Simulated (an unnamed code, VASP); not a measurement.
## One calculation of TaN, two programs

File INCAR:

```
ALGO = Normal
EDIFF = 1E-6
ENCUT = 700
GGA = PE
GGA_COMPAT = F
ISIF = 2
ISMEAR = 0
ISPIN = 2
LASPH = T
LCHARG = F
LMAXMIX = 4
LORBIT = 11
LREAL = F
LWAVE = F
MAGMOM = 1 1 0 0
NBANDS = 30
NELM = 200
PREC = Accurate
SIGMA = 0.1
```

KPOINTS

```
k-points
0
Gamma
  6 6 4
```

POSCAR

```
TaN
1.0
    3.1514111810      0.0000000000      0.0000000000
   -1.5757055905      2.7292021405      0.0000000000
    0.0000000000      0.0000000000      6.1029218168
Ta N
2 2
Direct
    0.3333333333      0.6666666667      0.0306213540
    0.6666666667      0.3333333333      0.5306213540
    0.3333333333      0.6666666667      0.3543786360
    0.6666666667      0.3333333333      0.8543786360
```

Input for the unnamed code:

```yaml
crystal:
  lattice:
    - [3.151411181, 0.0, 0.0]
    - [-1.5757055905, 2.7292021405, 0.0]
    - [0.0, 0.0, 6.1029218168]
  atoms:
    - { symbol: Ta, position: [0.3333333333, 0.6666666667, 0.030621354], spin: 1.0 }
    - { symbol: Ta, position: [0.6666666667, 0.3333333333, 0.530621354], spin: 1.0 }
    - { symbol: "N", position: [0.3333333333, 0.6666666667, 0.354378636] }
    - { symbol: "N", position: [0.6666666667, 0.3333333333, 0.854378636] }
basis:
  ecutwfc: 420
kpoints:
  mp_grid: { grid: [6, 6, 4] }
hamiltonian:
  xc: pbe
scf:
  occupations: { method: gaussian, width: 0.1 }
  lower_state_search: "off"
output:
  forces: true
  stress: true
  eigenvalues: true
  populations: true
magnetization:
  spin_polarized: true
```

Alike in both runs: task single point; functional PBE; k mesh 6 × 6 × 4; occupations gaussian, width 0.1 eV; collinear spin.

```csv
,VASP,unnamed code
version,VASP 6.6.1,unnamed code
potentials or method,"VASP PAW PBE potentials, release 64 (Ta_sv_GW, N)","scalar-relativistic, plane waves, PAW"
plane-wave cutoff (eV),700,420
valence electrons in the cell,36,36
```

|  | VASP | unnamed code | unnamed code less VASP |
| --- | --- | --- | --- |
| gap on the k mesh at the Fermi level (eV) | none | none | - |
| pressure (GPa) | 0.0 | 0.0 | +0.05 |
| traceless stress, the component that is largest in VASP (GPa) | 0.28 | 0.10 | -0.180 |
| rms of the force components (eV/Å) | 0.011 | 0.006 | -0.0047 |
| net moment per atom (μB) | 0.00 | 0.00 | 0.000 |

Atom by atom the forces differ by 0.005 eV/Å (rms over components). A gap of «none» marks a metal or a gap that the smearing closes. The unnamed code's warnings: seeded moment not kept.

The k mesh is coarse, so the values compare programs but aren't converged. Spin-orbit coupling is off throughout.

Time and hardware:

|  | unnamed code | VASP |
| --- | --- | --- |
| wall time | 9.6 s | not given |
| run on | 1 thread | 1 core |
| processor | Arm Neoverse V1 | Intel Xeon 6975P-C (Granite Rapids) |
| launch command | `dft run input.yaml --threads 1 --pin off --max-ram 2560MiB --backend cpu --events-out ev --progress --plain --runs-dir out` | `mpirun -np 1 vasp_std > vasp.out` |

Each time is that of a single run on a shared host, so it is rough. A time includes anything else that the run computed. The unnamed code was a development build. These times show the scale of the cost.
